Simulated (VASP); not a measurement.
# CoSi2 (R-3m) in VASP: single point with PBEsol

Aim: the single point of CoSi2 with PBEsol.

Program: VASP 6.6.1. These are calculated values, not measurements. Logs are shortened: lines on timing, memory, paths and dates and some standing lists are left out, and cuts for length are marked.

## 1. The cell of the first run

It takes space group R-3m (No. 166, trigonal). The conventional cell has a = 3.813 Å, b = 3.813 Å, c = 9.093 Å, α = 90.00°, β = 90.00°, γ = 120.00°. Within 3.0 Å of Si (site symmetry 3m) lie 4 Co at 2.30 to 2.32 Å and 6 Si at 2.64 to 2.70 Å. Co (site symmetry -3m) has 8 Si at 2.30 to 2.32 Å within 3.0 Å.

## 2. Single point, PBEsol

INCAR reads:

```
ALGO = Normal
EDIFF = 1E-6
ENCUT = 520
GGA = PS
ISIF = 2
ISMEAR = 1
LASPH = True
LCHARG = True
LELF = True
LREAL = False
LVHAR = True
LWAVE = False
NBANDS = 36
NELM = 100
PREC = Accurate
SIGMA = 0.1
```

KPOINTS reads:

```
k-points
0
Gamma
  18 18 6
```

POSCAR reads:

```
CoSi2
1.0
    3.8134596299      0.0000000000      0.0000000000
   -1.9067298149      3.3025529158      0.0000000000
    0.0000000000      0.0000000000      9.0927733980
Si Co
6 3
Direct
    0.6666666667      0.3333333333      0.0860705608
    0.3333333333      0.6666666667      0.2472627725
    0.0000000000      0.0000000000      0.4194038942
    0.6666666667      0.3333333333      0.5805961058
    0.3333333333      0.6666666667      0.7527372275
    0.0000000000      0.0000000000      0.9139294392
    0.0000000000      0.0000000000      0.1666666667
    0.3333333333      0.6666666667      0.5000000000
    0.6666666667      0.3333333333      0.8333333333
```

Potentials or basis: VASP PAW PBE potentials, release 64 (Si, Co).

Launch:

```
$ cat potpaw_PBE.64/Si/POTCAR potpaw_PBE.64/Co/POTCAR > POTCAR
$ mpirun -np 1 vasp_std > vasp.out
```

OUTCAR:

```text
EDIFF = 1E-6
   ENCUT = 520
   GGA = PS
   ISIF = 2
   ISMEAR = 1
   LASPH = True
   LREAL = False
   NELM = 100
   PREC = Accurate

 ion  position               nearest neighbor table
   1  0.667  0.333  0.086-   9 2.30   7 2.32   7 2.32   7 2.32   2 2.64   2 2.64   2 2.64   6 2.70
                             6 2.70   6 2.70
   2  0.333  0.667  0.247-   8 2.30   7 2.32   7 2.32   7 2.32   1 2.64   1 2.64   1 2.64   3 2.70
                             3 2.70   3 2.70
   3  0.000  0.000  0.419-   7 2.30   8 2.32   8 2.32   8 2.32   4 2.64   4 2.64   4 2.64   2 2.70
                             2 2.70   2 2.70
   4  0.667  0.333  0.581-   9 2.30   8 2.32   8 2.32   8 2.32   3 2.64   3 2.64   3 2.64   5 2.70
                             5 2.70   5 2.70
   5  0.333  0.667  0.753-   8 2.30   9 2.32   9 2.32   9 2.32   6 2.64   6 2.64   6 2.64   4 2.70
                             4 2.70   4 2.70
   6  0.000  0.000  0.914-   7 2.30   9 2.32   9 2.32   9 2.32   5 2.64   5 2.64   5 2.64   1 2.70
                             1 2.70   1 2.70
   7  0.000  0.000  0.167-   3 2.30   6 2.30   2 2.32   1 2.32   2 2.32   2 2.32   1 2.32   1 2.32

   8  0.333  0.667  0.500-   2 2.30   5 2.30   3 2.32   4 2.32   4 2.32   3 2.32   3 2.32   4 2.32

   9  0.667  0.333  0.833-   4 2.30   1 2.30   5 2.32   5 2.32   6 2.32   6 2.32   5 2.32   6 2.32

  LATTYP: Found a hexagonal cell.
 ALAT       =     3.8134596299
 C/A-ratio  =     2.3843895781

  Lattice vectors:

 A1 = (   3.8134596299,   0.0000000000,   0.0000000000)
 A2 = (  -1.9067298149,   3.3025529158,   0.0000000000)
 A3 = (   0.0000000000,   0.0000000000,   9.0927733980)

Analysis of symmetry for initial positions (statically):
=====================================================================
 Subroutine PRICEL returns following result:

  LATTYP: Found a trigonal (rhomboedric) cell.
 ALAT       =     3.7461973481
 COS(alpha) =     0.4818839968

  Lattice vectors:

 A1 = (   1.9067298146,   1.1008509722,  -3.0309244666)
 A2 = (   0.0000000002,  -2.2017019440,  -3.0309244657)
 A3 = (  -1.9067298147,   1.1008509718,  -3.0309244657)

   3 primitive cells build up your supercell.

 Routine SETGRP: Setting up the symmetry group for a
 hexagonal supercell.

 Subroutine GETGRP returns: Found 12 space group operations
 (whereof  6 operations were pure point group operations)
 out of a pool of 24 trial point group operations.

The static configuration has the point symmetry C_3v.
 The point group associated with its full space group is D_3d.

Analysis of symmetry for dynamics (positions and initial velocities):
=====================================================================
 Subroutine PRICEL returns following result:

  LATTYP: Found a trigonal (rhomboedric) cell.
 ALAT       =     3.7461973481
 COS(alpha) =     0.4818839968

  Lattice vectors:

 A1 = (   1.9067298146,   1.1008509722,  -3.0309244666)
 A2 = (   0.0000000002,  -2.2017019440,  -3.0309244657)
 A3 = (  -1.9067298147,   1.1008509718,  -3.0309244657)

   3 primitive cells build up your supercell.

 Routine SETGRP: Setting up the symmetry group for a
 hexagonal supercell.

 Subroutine GETGRP returns: Found 12 space group operations
 (whereof  6 operations were pure point group operations)
 out of a pool of 24 trial point group operations.

The dynamic configuration has the point symmetry C_3v.
 The point group associated with its full space group is D_3d.

 Subroutine INISYM returns: Found 12 space group operations
 (whereof  6 operations are pure point group operations),
 and found     3 'primitive' translations

----------------------------------------------------------------------------------------

                                     Primitive cell

  volume of cell :      38.1719

  direct lattice vectors                    reciprocal lattice vectors
     1.906729815  1.100850972 -3.030924467     0.262229077  0.151398028 -0.109977447
     0.000000000 -2.201701944 -3.030924466    -0.000000000 -0.302796057 -0.109977447
    -1.906729815  1.100850972 -3.030924466    -0.262229077  0.151398028 -0.109977447

  length of vectors
     3.746197348  3.746197348  3.746197347     0.322149795  0.322149795  0.322149795

  position of ions in fractional coordinates (direct lattice)
     0.580596106  0.580596106  0.580596106
     0.086070561  0.086070561  0.086070561
     0.833333333  0.833333333  0.833333333

  ion indices of the primitive-cell ions
   primitive index   ion index
                 1           1
                 2           4
                 3           9

----------------------------------------------------------------------------------------

 KPOINTS: k-points

Automatic generation of k-mesh.
 Grid dimensions read from file:
 generate k-points for:   18   18    6

 Generating k-lattice:

  Cartesian coordinates                     Fractional coordinates (reciprocal lattice)
     0.014568282  0.008411002  0.000000000     0.055555556  0.000000000  0.000000000
     0.000000000  0.016822003  0.000000000     0.000000000  0.055555556  0.000000000
     0.000000000  0.000000000  0.018329574     0.000000000  0.000000000  0.166666667

  Length of vectors
     0.016822003  0.016822003  0.018329574

  Shift w.r.t. Gamma in fractional coordinates (k-lattice)
     0.000000000  0.000000000  0.000000000

 Subroutine IBZKPT returns following result:
 ===========================================

 Found    202 irreducible k-points:

 Following reciprocal coordinates:
            Coordinates               Weight
  0.000000  0.000000  0.000000      1.000000
  0.055556 -0.000000  0.000000      6.000000
  0.111111 -0.000000  0.000000      6.000000
  0.166667  0.000000  0.000000      6.000000
  0.222222  0.000000  0.000000      6.000000
  0.277778  0.000000  0.000000      6.000000
[... 16 lines left out ...]
  0.333333  0.111111  0.000000     12.000000
  0.388889  0.111111  0.000000     12.000000
 [... further k-points ...]
   k-points           NKPTS =    202   k-points in BZ     NKDIM =    202   number of bands    NBANDS=     36
   number of dos      NEDOS =    301   number of ions     NIONS =      9
   total plane-waves  NPLWV =  54880
   dimension x,y,z NGX =    28 NGY =   28 NGZ =   70
   dimension x,y,z NGXF=    56 NGYF=   56 NGZF=  140
   ions per type =               6   3
   NGX,Y,Z   is equivalent  to a cutoff of  12.21, 12.21, 12.80 a.u.
   NGXF,Y,Z  is equivalent  to a cutoff of  24.41, 24.41, 25.60 a.u.
 SYSTEM =  unknown system
   PREC   = accura    normal or accurate (medium, high low for compatibility)
   ISTART =      0    job   : 0-new  1-cont  2-samecut
   ICHARG =      2    charge: 1-file 2-atom 10-const
   ISPIN  =      1    spin polarized calculation?
   LNONCOLLINEAR =      F non collinear calculations
   LSORBIT =      F    spin-orbit coupling
   LASPH  =      T    aspherical Exc in radial PAW
   ENCUT  =  520.0 eV  38.22 Ry    6.18 a.u.   7.09  7.09 16.91*2*pi/ulx,y,z
   NELM   =    100;   NELMIN=  2; NELMDL= -5     # of ELM steps
   EDIFF  = 0.1E-05   stopping-criterion for ELM
   LREAL  =      F    real-space projection
   EDIFFG = 0.1E-04   stopping-criterion for IOM
   NSW    =      0    number of steps for IOM
   IBRION =     -1    ionic relax: 0-MD 1-quasi-New 2-CG
   NFREE  =      0    steps in history (QN), initial steepest desc. (CG)
   ISIF   =      2    stress and relaxation
   ISYM   =      2    0-nonsym 1-usesym 2-fastsym
   POTIM  = 0.5000    time-step for ionic-motion
   TEBEG  =    0.0;   TEEND  =   0.0 temperature during run
   PSTRESS=    0.0 pullay stress
   NELECT =      51.0000    total number of electrons
   NUPDOWN=      -1.0000    fix difference up-down
   EMIN   =  10.00;   EMAX   =-10.00  energy-range for DOS
   EFERMI =   0.00;   METHOD = LEGACY
   ISMEAR =     1;   SIGMA  =   0.10  broadening in eV -4-tet -1-fermi 0-gaus
   EFERMI_NEDOS =   21; number of points for ismear=-14 and -15
   IALGO  =     38    algorithm
   IMIX   =      4    mixing-type and parameters
     AMIX     =   0.40;   BMIX     =  1.00
     AMIX_MAG =   1.60;   BMIX_MAG =  1.00
  volume/ion in A,a.u.               =      12.72        85.87
  Fermi-wavevector in a.u.,A,eV,Ry     =   1.250191  2.362519 21.265609  1.562978
  Thomas-Fermi vector in A             =   2.384197
   LORBIT       =      0    0 simple, 1 ext, 2 COOP (PROOUT), +10 PAW based schemes
   GGA     = PS    functional components
   LHFCALC =     F    Hartree Fock is set to
   AEXX    =    0.0000 exact exchange contribution
   IVDW    =     0    specifies the selected vdW correction
   LEPSILON=     F    determine dielectric tensor
   LRPA    =     F    only Hartree local field effects (RPA)
 non-spin polarized calculation
 Methfessel and Paxton  Order N= 1 SIGMA  =   0.10
  energy-cutoff  :      520.00
  volume of cell :      114.52
 maximum number of plane-waves:      3116
   NGX = 15   NGY = 15   NGZ = 33

 number of electron      51.0000001 magnetization

 Free energy of the ion-electron system (eV)
  ---------------------------------------------------
  ext. energy  EPLUGINS =         0.00000000
  ---------------------------------------------------
  free energy    TOTEN  =       -62.89069170 eV

  energy without entropy =      -62.89067041  energy(sigma->0) =      -62.89068460

 E-fermi :  10.0825     XC(G=0): -11.8848

 val. band max:       10.0805240332   @ k =   0.1667   0.1111   0.0000
 cond. band min:      10.1034534097   @ k =   0.0556   0.0556   0.1667
 fundamental gap:      0.0229293765
 Fermi energy:        10.0825112741

 k-point     1 :       0.0000    0.0000    0.0000
  band No.  band energies     occupation
      1      -3.0865      2.00000
      2      -1.3835      2.00000
      3      -1.3835      2.00000
      4       3.0711      2.00000
      5       3.0711      2.00000
      6       5.9257      2.00000
[... 28 lines left out ...]
     35      13.5601      0.00000
     36      13.6808      0.00000
[... 866 lines left out ...]
      6       3.1904      2.00000
[... 28 lines left out ...]
     35      16.4519      0.00000
     36      16.7348      0.00000

 [... further k-points ...]

------------------------ aborting loop because EDIFF is reached ----------------------------------------

  FORCE on cell =-STRESS in cart. coord.  units (eV):
  Direction    XX          YY          ZZ          XY          YZ          ZX
  --------------------------------------------------------------------------------------
  -------------------------------------------------------------------------------------
  Total       -3.5422843     -3.5422843      0.1327539     -0.0000000      0.0000000     -0.0000000
  in kB      -49.5597024    -49.5597024      1.8573453     -0.0000000      0.0000000     -0.0000000
  external PRESSURE =     -32.4206865 kB  Pullay stress =       0.0000000 kB

 VOLUME and BASIS-vectors are now :
 -----------------------------------------------------------------------------
  energy-cutoff  :      520.00
  volume of cell :      114.52
      direct lattice vectors                 reciprocal lattice vectors
     3.813459630  0.000000000  0.000000000     0.262229077  0.151398028  0.000000000
    -1.906729815  3.302552916  0.000000000     0.000000000  0.302796057  0.000000000
     0.000000000  0.000000000  9.092773398     0.000000000  0.000000000  0.109977447

 POSITION                                       TOTAL-FORCE (eV/Angst)
 -----------------------------------------------------------------------------------
      1.90673      1.10085      0.78262        -0.000000      0.000000      0.001677
     -0.00000      2.20170      2.24830         0.000000     -0.000000     -0.001677
      0.00000      0.00000      3.81354        -0.000000      0.000000      0.001677
      1.90673      1.10085      5.27923         0.000000     -0.000000     -0.001677
     -0.00000      2.20170      6.84447        -0.000000     -0.000000      0.001677
      0.00000      0.00000      8.31015         0.000000      0.000000     -0.001677
      0.00000      0.00000      1.51546         0.000000      0.000000     -0.000000
     -0.00000      2.20170      4.54639        -0.000000     -0.000000     -0.000000
      1.90673      1.10085      7.57731        -0.000000     -0.000000     -0.000000
 -----------------------------------------------------------------------------------
    total drift:                                0.000000      0.000000      0.000025

  FREE ENERGIE OF THE ION-ELECTRON SYSTEM (eV)
  ---------------------------------------------------
  free  energy   TOTEN  =       -62.8906916977 eV

  energy  without entropy=      -62.8906704071  energy(sigma->0) =      -62.89068460
```

It took 25 min on 1 thread of Intel Xeon 8259CL, shared host; peak memory 0.69 GiB.

What came out:

```yaml
Free_energy: -62.8907 eV
Pressure: -3.2 GPa
Band_gap_on_the_k_mesh: zero (an odd number of electrons rules out a gap without spin polarisation)
```

Levels at points of the mesh, in eV from the Fermi level:
```tsv
k point	band 23	band 24	band 25	band 26	band 27	band 28	band 29	band 30
(0.00, 0.00, 0.00)	0.40	0.40	0.81	2.36	2.36	3.24	3.24	3.37
(0.50, 0.00, 0.00)	-1.34	-0.88	-0.88	-0.51	-0.51	1.59	2.08	2.08
(0.00, 0.00, 0.50)	0.42	1.68	1.68	1.87	1.87	1.87	1.87	2.34
(0.50, 0.00, 0.50)	-1.22	-1.05	-1.05	-0.63	-0.24	1.79	1.79	2.79
```

Caveat: the stress differs along the axes, from -5 to 0 GPa; the PAW data sets were made with another functional, which shifts forces and pressure a little; an odd number of electrons without spin polarisation forces a metal; a magnetic or distorted state may lie lower. Spin polarisation is off, so any magnetic state and its effect on volume and gap are missing.

The gap in the log of VASP goes by the Fermi energy; the results here count the filled bands.